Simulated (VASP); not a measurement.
Input of a VASP 6.6.1 run:

File INCAR:

```
SYSTEM = Cr
ALGO = Normal
EDIFF = 1E-6
ENCUT = 500
GGA = PS
GGA_COMPAT = .FALSE.
ISIF = 2
ISMEAR = 0
LASPH = .TRUE.
LCHARG = .FALSE.
LREAL = .FALSE.
LWAVE = .FALSE.
NBANDS = 12
NELM = 120
PREC = Accurate
SIGMA = 0.1
```

The input KPOINTS:

```
k-points
0
G
  20 20 20
  0 0 0
```

File POSCAR:

```
Cr
1.0
   -1.4071099588      1.4071099588      1.4071099588
    1.4071099588     -1.4071099588      1.4071099588
    1.4071099588      1.4071099588     -1.4071099588
Cr
1
Direct
    0.0000000000      0.0000000000      0.0000000000
```

Potentials or basis: VASP PAW PBE potentials, release 64 (Cr_pv).

Launch:

```console
$ cat potpaw_PBE.64/Cr_pv/POTCAR > POTCAR
$ mpirun -np 1 vasp_std > vasp.out
```

(1) Estimate the pressure.

(2) What does it give for the band gap on the k mesh?

Answers

(1) -0.7 GPa.

(2) zero (bands 6 and 7 overlap by 3.55 eV).

Caveat: the PAW data sets were made with another functional, which shifts forces and pressure a little; the run has no spin polarisation.

The PBEsol single point behind this took 20 s of wall time on one MPI rank of Intel Xeon Platinum 8259CL (Skylake/Cascade Lake). The host was shared with other jobs.
